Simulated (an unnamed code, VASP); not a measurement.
BiTe2: VASP beside the unnamed code

INCAR

```
SYSTEM = BiTe2
PREC     = Accurate       ! precision mode
ENCUT    = 520            ! plane-wave cutoff, eV
EDIFF    = 1E-6           ! SCF threshold, eV
ISMEAR   = 0              ! smearing method
SIGMA    = 0.05           ! smearing width, eV
LREAL    = .False.        ! projectors in reciprocal space
LASPH    = .True.         ! aspherical terms in the spheres
NELM     = 60             ! most SCF steps
ALGO     = Normal         ! electronic algorithm
ISIF     = 2              ! what is computed and relaxed
LWAVE    = .False.        ! write WAVECAR
LCHARG   = .False.        ! write CHGCAR
LDIPOL   = .True.       
IDIPOL   = 3            
DIPOL    = 0.5 0.5 0.500
GGA      = PS             ! functional
NBANDS   = 36             ! bands
```

File KPOINTS:

```
Automatic mesh
0
Gamma
  9 9 1
  0 0 0
```

File POSCAR:

```
BiTe2
1.0
    4.3808388080      0.0000000000      0.0000000000
   -2.1904194040      3.7939176976      0.0000000000
    0.0000000000      0.0000000000     13.1077656495
Te Bi
4 2
Direct
    0.6666666667      0.3333333333      0.1144359794
    0.3333333333      0.6666666667      0.3997386614
    0.6666666667      0.3333333333      0.6002613386
    0.3333333333      0.6666666667      0.8855640206
    0.0000000000      0.0000000000      0.2682568590
    0.0000000000      0.0000000000      0.7317431410
```

Input for the unnamed code:

```yaml
crystal:
  lattice:
    - [4.380838808, 0.0, 0.0]
    - [-2.190419404, 3.7939176976, 0.0]
    - [0.0, 0.0, 13.1077656495]
  atoms:
    - { symbol: Te, position: [0.6666666667, 0.3333333333, 0.1144359794] }
    - { symbol: Bi, position: [0.0, 0.0, 0.268256859] }
    - { symbol: Te, position: [0.3333333333, 0.6666666667, 0.3997386614] }
    - { symbol: Te, position: [0.6666666667, 0.3333333333, 0.6002613386] }
    - { symbol: Bi, position: [0.0, 0.0, 0.731743141] }
    - { symbol: Te, position: [0.3333333333, 0.6666666667, 0.8855640206] }
basis:
  ecutwfc: 420
kpoints:
  mp_grid: { grid: [9, 9, 1] }
hamiltonian:
  xc: pbesol
scf:
  occupations: { method: gaussian, width: 0.05 }
  max_iter: 82
output:
  forces: true
  stress: true
  eigenvalues: true
efield:
  axis: 3
  dipole_correction: true
  ramp_width: 0.04
```

Alike in both runs: task single point; functional PBEsol; k mesh 9 × 9 × 1; occupations gaussian, width 0.05 eV; no spin polarisation.

|  | VASP | unnamed code |
| --- | --- | --- |
| version | VASP 6.6.1 | unnamed code |
| potentials or method | VASP PAW PBE potentials, release 64 (Te, Bi_d) | scalar-relativistic, plane waves, PAW |
| plane-wave cutoff (eV) | 520 | 420 |
| valence electrons in the cell | 54 | 94 |

|  | VASP | unnamed code | unnamed code less VASP |
| --- | --- | --- | --- |
| gap on the k mesh at the Fermi level (eV) | none | none | - |
| rms of the force components (eV/Å) | 0.435 | 0.431 | -0.0041 |

VASP's potentials were made for PBE, not for PBEsol. A gap of «none» marks a metal or a gap that the smearing closes. VASP's potentials hold 54 valence electrons a cell and the unnamed code's 94, so a difference there can come from the potentials and not from the codes. The unnamed code's warnings: vacuum density over bound.

Spin-orbit coupling is off throughout.

How long it took:

- unnamed code: 18 s of wall time on 1 thread of an AMD EPYC 7R43 (Zen 3), started by `dft run input.yaml --threads 1 --pin off --max-ram 2560MiB --backend cpu --events-out ev --progress --plain --runs-dir out`.

Each time is that of a single run on a shared host, so it is rough. A time includes anything else that the run computed. The unnamed code was a development build.
